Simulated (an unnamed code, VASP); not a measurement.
Mg2CdTe3 in VASP and in the unnamed code

POSCAR

```
Mg2CdTe3
1.0
    4.6334553017      0.0000000289      0.0000000000
   -2.3167276758      4.0126899841      0.0000000000
    0.0000000000      0.0000000000     22.6465913000
Mg Cd Te
4 2 6
Direct
    0.3333333333      0.6666666667      0.6642390000
    0.3333333333      0.6666666667      0.9994670000
    0.6666666667      0.3333333333      0.1642390000
    0.6666666667      0.3333333333      0.4994670000
    0.3333333333      0.6666666667      0.3332200000
    0.6666666667      0.3333333333      0.8332200000
    0.3333333333      0.6666666667      0.1242230000
    0.3333333333      0.6666666667      0.4597560000
    0.3333333333      0.6666666667      0.7890940000
    0.6666666667      0.3333333333      0.2890940000
    0.6666666667      0.3333333333      0.6242230000
    0.6666666667      0.3333333333      0.9597560000
```

The input INCAR.step1:

```
SYSTEM = Mg2CdTe3
ALGO = Normal
EDIFF = 1E-4
ENCUT = 520
GGA = PE
ISMEAR = 0
LASPH = .True.
LCHARG = .False.
LREAL = .False.
LWAVE = .True.
NBANDS = 46
NELM = 100
PREC = Accurate
SIGMA = 0.02
```

The input INCAR.step2:

```
SYSTEM = Mg2CdTe3
ALGO = Normal
EDIFF = 1E-7
ENCUT = 520
ISIF = 2
ISMEAR = 0
ISTART = 1
LASPH = .True.
LCHARG = .True.
LELF = .True.
LMIXTAU = .True.
LREAL = .False.
LVHAR = .True.
LWAVE = .False.
METAGGA = R2SCAN
NBANDS = 46
NELM = 100
PREC = Accurate
SIGMA = 0.02
```

The input KPOINTS:

```
k-points
0
Gamma
  6 6 2
  0 0 0
```

Input for the unnamed code:

```yaml
crystal:
  lattice:
    - [4.6334553017, 2.89e-08, 0.0]
    - [-2.3167276758, 4.0126899841, 0.0]
    - [0.0, 0.0, 22.6465913]
  atoms:
    - { symbol: Mg, position: [0.3333333333, 0.6666666667, 0.664239] }
    - { symbol: Mg, position: [0.3333333333, 0.6666666667, 0.999467] }
    - { symbol: Mg, position: [0.6666666667, 0.3333333333, 0.164239] }
    - { symbol: Mg, position: [0.6666666667, 0.3333333333, 0.499467] }
    - { symbol: Cd, position: [0.3333333333, 0.6666666667, 0.33322] }
    - { symbol: Cd, position: [0.6666666667, 0.3333333333, 0.83322] }
    - { symbol: Te, position: [0.3333333333, 0.6666666667, 0.124223] }
    - { symbol: Te, position: [0.3333333333, 0.6666666667, 0.459756] }
    - { symbol: Te, position: [0.3333333333, 0.6666666667, 0.789094] }
    - { symbol: Te, position: [0.6666666667, 0.3333333333, 0.289094] }
    - { symbol: Te, position: [0.6666666667, 0.3333333333, 0.624223] }
    - { symbol: Te, position: [0.6666666667, 0.3333333333, 0.959756] }
basis:
  ecutwfc: 500
kpoints:
  mp_grid: { grid: [6, 6, 2] }
  band_path:
    path:
      - [[0.0, 0.0, 0.0], [0.5, 0.0, 0.0], [0.33333333, 0.33333333, 0.0], [0.0, 0.0, 0.0], [0.0, 0.0, 0.5], [0.5, 0.0, 0.5], [0.33333333, 0.33333333, 0.5], [0.0, 0.0, 0.5]]
      - [[0.5, 0.0, 0.5], [0.5, 0.0, 0.0]]
      - [[0.33333333, 0.33333333, 0.5], [0.33333333, 0.33333333, 0.0]]
    npoints: 10
hamiltonian:
  xc: r2scan
scf:
  occupations: { method: gaussian, width: 0.02 }
  n_extra_bands: 30
output:
  forces: true
  stress: true
  eigenvalues: true
  populations: true
  dos: { projected: true, de: 0.02, nscf_kmesh: { grid: [9, 9, 3] } }
  bader: false
  write_density: true
  write_potential: true
  elf: true
  volumetric_format: npy
```

Alike in both runs: task single point; functional r2SCAN; k mesh 6 × 6 × 2; occupations gaussian, width 0.02 eV; no spin polarisation.

|  | VASP | unnamed code |
| --- | --- | --- |
| version | VASP 6.6.1 | unnamed code |
| potentials or method | VASP PAW PBE potentials, release 64 (Mg, Cd, Te) | scalar-relativistic, plane waves, PAW |
| plane-wave cutoff (eV) | 520 | 500 |
| valence electrons in the cell | 68 | 176 |

VASP gave:

| Item | Value |
| --- | --- |
| gap on the k mesh at the Fermi level (eV) | 2.02 |
| least direct gap on the mesh (eV) | 2.02 |
| pressure (GPa) | -0.9 |
| rms of the force components (eV/Å) | 0.004 |

Q: Estimate the unnamed code's values.

A: gap on the k mesh at the Fermi level (eV): 2.03; least direct gap on the mesh (eV): 2.03; pressure (GPa): -0.8; rms of the force components (eV/Å): 0.009.

VASP's potentials were made for PBE, not for r2SCAN. Atom by atom the forces differ by 0.007 eV/Å (rms over components). The functional is the same, so the differences come from potentials, cutoffs and numerics. VASP's potentials hold 68 valence electrons a cell and the unnamed code's 176, so a difference there can come from the potentials and not from the codes.

Spin-orbit coupling is off throughout.

How long it took:

- unnamed code: 110 s of wall time on 4 threads of an Intel Xeon Platinum 8488C (Sapphire Rapids), started by `dft run input.yaml --threads 4 --pin off --max-ram 8192MiB --backend cpu --events-out ev --progress --plain --runs-dir out`.

Each run was timed once on a host shared with other jobs, which can slow it. A time includes anything else that the run computed. The unnamed code was a development build. These times show the scale of the cost.
